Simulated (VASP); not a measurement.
# GdN (Fm-3m) in VASP: single point with PBE+U

Aim: the single point of GdN with PBE+U.

All numbers are computed with VASP 6.6.1; they aren't measurements. Logs are shortened: lines on timing, memory, paths and dates and some standing lists are left out, and cuts for length are marked.

## (1) The cell of the first run

It takes space group Fm-3m (No. 225, cubic). The conventional cell has a = 5.003 Å, b = 5.003 Å, c = 5.003 Å, α = 90.00°, β = 90.00°, γ = 90.00°. Gd (site symmetry m-3m) has 6 N at 2.50 Å within 3.3 Å. N (site symmetry m-3m) has 6 Gd at 2.50 Å within 3.3 Å.

## (2) Single point, PBE+U, collinear spin

INCAR reads:

```
PREC = Accurate
ENCUT = 600
EDIFF = 1E-6
ISMEAR = 0
SIGMA = 0.05
LREAL = False
LASPH = True
NELM = 200
ALGO = Normal
ISIF = 2
LWAVE = False
LCHARG = True
ISPIN = 2
MAGMOM = 7.63 -0.15
LORBIT = 11
LMAXMIX = 6
LDAU = True
LDAUTYPE = 2
LDAUL = 3 -1
LDAUU = 6 0
LDAUJ = 0 0
LDAUPRINT = 1
GGA = PE
LELF = True
LVHAR = True
NBANDS = 22
GGA_COMPAT = False
```

KPOINTS reads:

```
Automatic mesh
0
Gamma
  10 10 10
```

POSCAR reads:

```
GdN
1.0
    0.0000000000      2.5012514432      2.5012514432
    2.5012514432      0.0000000000      2.5012514432
    2.5012514432      2.5012514432      0.0000000000
Gd N
1 1
Direct
    0.5000000000      0.5000000000      0.5000000000
    0.0000000000      0.0000000000      0.0000000000
```

Potentials or basis: VASP PAW PBE potentials, release 64 (Gd, N).

Run with:

```bash
cat potpaw_PBE.64/Gd/POTCAR potpaw_PBE.64/N/POTCAR > POTCAR
mpirun -np 1 vasp_std > vasp.out
```

OUTCAR:

```text
PREC = Accurate
   ENCUT = 600
   EDIFF = 1E-6
   ISMEAR = 0
   LREAL = False
   LASPH = True
   NELM = 200
   ISIF = 2
   ISPIN = 2
   LORBIT = 11
   GGA = PE

 ion  position               nearest neighbor table
   1  0.500  0.500  0.500-   2 2.50   2 2.50   2 2.50   2 2.50   2 2.50   2 2.50
   2  0.000  0.000  0.000-   1 2.50   1 2.50   1 2.50   1 2.50   1 2.50   1 2.50

  LATTYP: Found a face centered cubic cell.
 ALAT       =     5.0025028864

  Lattice vectors:

 A1 = (   0.0000000000,   2.5012514432,   2.5012514432)
 A2 = (   2.5012514432,   0.0000000000,   2.5012514432)
 A3 = (   2.5012514432,   2.5012514432,   0.0000000000)

Analysis of symmetry for initial positions (statically):
=====================================================================
 Subroutine PRICEL returns:
 Original cell was already a primitive cell.

 Routine SETGRP: Setting up the symmetry group for a
 face centered cubic supercell.

 Subroutine GETGRP returns: Found 48 space group operations
 (whereof 48 operations were pure point group operations)
 out of a pool of 48 trial point group operations.

The static configuration has the point symmetry O_h .

Analysis of symmetry for dynamics (positions and initial velocities):
=====================================================================
 Subroutine PRICEL returns:
 Original cell was already a primitive cell.

 Routine SETGRP: Setting up the symmetry group for a
 face centered cubic supercell.

 Subroutine GETGRP returns: Found 48 space group operations
 (whereof 48 operations were pure point group operations)
 out of a pool of 48 trial point group operations.

The dynamic configuration has the point symmetry O_h .

Analysis of structural, dynamic, and magnetic symmetry:
=====================================================================
 Subroutine PRICEL returns:
 Original cell was already a primitive cell.

 Routine SETGRP: Setting up the symmetry group for a
[... 182 lines left out ...]
  o =  0.9905  v =  0.0000  0.0000 -0.0000 -0.0000 -0.7869  0.0960 -0.6095  0.0000  0.0000  0.0000  0.0000  0.0000  0.0000  0.0000      0.0000  0.0000  0.0000  0.0000  0.0000  0.0000  0.0000  0.0000  0.0000  0.0000  0.0000  0.0000  0.0000  0.0000
  o =  0.9905  v =  0.0000  0.0000 -0.0000  0.0000  0.0759  0.9954  0.0588  0.0000  0.0000  0.0000  0.0000  0.0000  0.0000  0.0000      0.0000  0.0000  0.0000  0.0000  0.0000  0.0000  0.0000  0.0000  0.0000  0.0000  0.0000  0.0000  0.0000  0.0000
  o =  0.9905  v =  0.6124  0.0000 -0.7906 -0.0000  0.0000 -0.0000  0.0000  0.0000  0.0000  0.0000  0.0000  0.0000  0.0000  0.0000      0.0000  0.0000  0.0000  0.0000  0.0000  0.0000  0.0000  0.0000  0.0000  0.0000  0.0000  0.0000  0.0000  0.0000
  o =  0.9927  v =  0.0000 -0.0000 -0.0000  0.1138  0.6084 -0.0000 -0.7854  0.0000  0.0000  0.0000  0.0000  0.0000  0.0000  0.0000      0.0000  0.0000  0.0000  0.0000  0.0000  0.0000  0.0000  0.0000  0.0000  0.0000  0.0000  0.0000  0.0000  0.0000
  o =  0.9927  v =  0.0000 -0.0000 -0.0000  0.9935 -0.0697  0.0000  0.0899  0.0000  0.0000  0.0000  0.0000  0.0000  0.0000  0.0000      0.0000  0.0000  0.0000  0.0000  0.0000  0.0000  0.0000  0.0000  0.0000  0.0000  0.0000  0.0000  0.0000  0.0000
  o =  0.9927  v = -0.7906  0.0000 -0.6124 -0.0000  0.0000 -0.0000  0.0000  0.0000  0.0000  0.0000  0.0000  0.0000  0.0000  0.0000      0.0000  0.0000  0.0000  0.0000  0.0000  0.0000  0.0000  0.0000  0.0000  0.0000  0.0000  0.0000  0.0000  0.0000

 number of electron      23.0000005 magnetization       6.9999440

 Free energy of the ion-electron system (eV)
  ---------------------------------------------------
  ext. energy  EPLUGINS =         0.00000000
  ---------------------------------------------------
  free energy    TOTEN  =       -22.81703302 eV

  energy without entropy =      -22.81685282  energy(sigma->0) =      -22.81694292

 E-fermi :   3.6950     XC(G=0): -11.5270

 val. band max:        3.6940116611   @ k =   0.1000   0.1000   0.0000
 cond. band min:       3.9320743012   @ k =   0.0000   0.0000   0.0000
 fundamental gap:      0.2380626401
 Fermi energy:         3.6949716310

 spin component 1

 k-point     1 :       0.0000    0.0000    0.0000
  band No.  band energies     occupation
      1     -39.9926      1.00000
      2     -16.9873      1.00000
      3     -16.9873      1.00000
      4     -16.9873      1.00000
      5      -9.0874      1.00000
      6      -2.5727      1.00000
[... 1193 lines left out ...]
     21      14.4913      0.00000
     22      17.9776      0.00000

 [... further k-points ...]

------------------------ aborting loop because EDIFF is reached ----------------------------------------

  FORCE on cell =-STRESS in cart. coord.  units (eV):
  Direction    XX          YY          ZZ          XY          YZ          ZX
  --------------------------------------------------------------------------------------
  -------------------------------------------------------------------------------------
  Total        0.0434100      0.0434100      0.0434100     -0.0000000      0.0000000      0.0000000
  in kB        2.2222789      2.2222789      2.2222789     -0.0000000      0.0000000      0.0000000
  external PRESSURE =       2.2222789 kB  Pullay stress =       0.0000000 kB

 VOLUME and BASIS-vectors are now :
 -----------------------------------------------------------------------------
  energy-cutoff  :      600.00
  volume of cell :       31.30
      direct lattice vectors                 reciprocal lattice vectors
     0.000000000  2.501251443  2.501251443    -0.199899935  0.199899935  0.199899935
     2.501251443  0.000000000  2.501251443     0.199899935 -0.199899935  0.199899935
     2.501251443  2.501251443  0.000000000     0.199899935  0.199899935 -0.199899935

 POSITION                                       TOTAL-FORCE (eV/Angst)
 -----------------------------------------------------------------------------------
      2.50125      2.50125      2.50125         0.000000     -0.000000     -0.000000
      0.00000      0.00000      0.00000         0.000000      0.000000      0.000000
 -----------------------------------------------------------------------------------
    total drift:                                0.000000      0.000000      0.000000

  FREE ENERGIE OF THE ION-ELECTRON SYSTEM (eV)
  ---------------------------------------------------
  free  energy   TOTEN  =       -22.8170330164 eV

  energy  without entropy=      -22.8168528221  energy(sigma->0) =      -22.81694292

 total charge

# of ion       s       p       d       f       tot
--------------------------------------------------
    1        2.035   5.667   0.537   6.972  15.211
    2        1.245   2.377   0.000   0.000   3.623
--------------------------------------------------
tot          3.280   8.044   0.537   6.972  18.833

 magnetization (x)

# of ion       s       p       d       f       tot
--------------------------------------------------
    1       -0.006  -0.086   0.071   6.893   6.872
    2       -0.009  -0.106   0.000   0.000  -0.115
--------------------------------------------------
tot         -0.015  -0.192   0.071   6.893   6.758
```

It took 1.7 min on 1 thread of Intel Xeon 8481C, shared host; peak memory 0.23 GiB.

What came out:

```
Free energy                                           : -22.8170 eV
Pressure                                              : 0.2 GPa
Band gap on the k mesh                                : zero (filled and empty bands overlap)
Net moment                                            : 7.00 μB per cell
Site moments                                          : Gd +6.87; N -0.12 μB
Valence electrons inside the program's atomic spheres : Gd 15.21; N 3.62
```

Eigenvalues of the final occupation matrices:
```csv
site,spin,trace,eigenvalues
site 1 f,1,6.94,0.99 0.99 0.99 0.99 0.99 0.99 0.99
site 1 f,2,0.04,0.00 0.00 0.00 0.00 0.01 0.01 0.01
```

Caveat: spin-orbit coupling is left out, which moves the levels of the heavy elements; a cell with one magnetic atom can't hold antiferromagnetic order, which such compounds often take.

The gap in the log of VASP goes by the Fermi energy; the results here count the filled bands.